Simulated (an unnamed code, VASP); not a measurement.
**Two plane-wave programs on InAgTe2**

```xyz
8
Lattice="-3.3211 3.3211 6.5517 3.3211 -3.3211 6.5517 3.3211 3.3211 -6.5517" Properties=species:S:1:pos:R:3 pbc="T T T"
Ag    0.0000    0.0000    0.0000
Ag    0.0000    3.3211    3.2759
Te    1.6403    1.6605    1.6379
Te    1.6605   -1.6808    4.9138
Te    1.6808    1.6605    8.1897
Te   -1.6605    1.6808    4.9138
In    0.0000    0.0000    6.5517
In    3.3211    0.0000    3.2759
```

Alike in both runs: task single point; functional r2SCAN; k mesh 4 × 4 × 4; occupations fermi-dirac, width 0.02 eV; no spin polarisation.

|  | VASP | unnamed code |
| --- | --- | --- |
| version | VASP 6.6.1 | unnamed code |
| potentials or method | VASP PAW PBE potentials, release 64 (Ag, Te, In_d) | plane waves, PAW |
| plane-wave cutoff (eV) | 550 | 500 |
| valence electrons in the cell | 72 | 128 |

|  | VASP | unnamed code | unnamed code less VASP |
| --- | --- | --- | --- |
| pressure (GPa) | -2.2 | -2.1 | +0.06 |
| rms of the force components (eV/Å) | 0.035 | 0.042 | +0.0071 |

VASP's potentials were made for PBE, not for r2SCAN. VASP's potentials hold 72 valence electrons a cell and the unnamed code's 128, so a difference there can come from the potentials and not from the codes.

Spin-orbit coupling is off throughout.

Cost of the runs:

|  | VASP | unnamed code |
| --- | --- | --- |
| wall time | not given | 29 s |
| run on | 1 core | 2 threads |
| processor | AMD EPYC 9R45 (Zen 5) | Arm Neoverse V1 |
| launch command | `mpirun -np 1 vasp_std > vasp.out` | `dft run input.yaml --threads 2 --pin off --max-ram 3686MiB --backend cpu --events-out ev --progress --plain --runs-dir out` |

Each time is that of a single run on a shared host, so it is rough. A run may also have computed things that aren't shown. The unnamed code was a development build. These times show the scale of the cost.
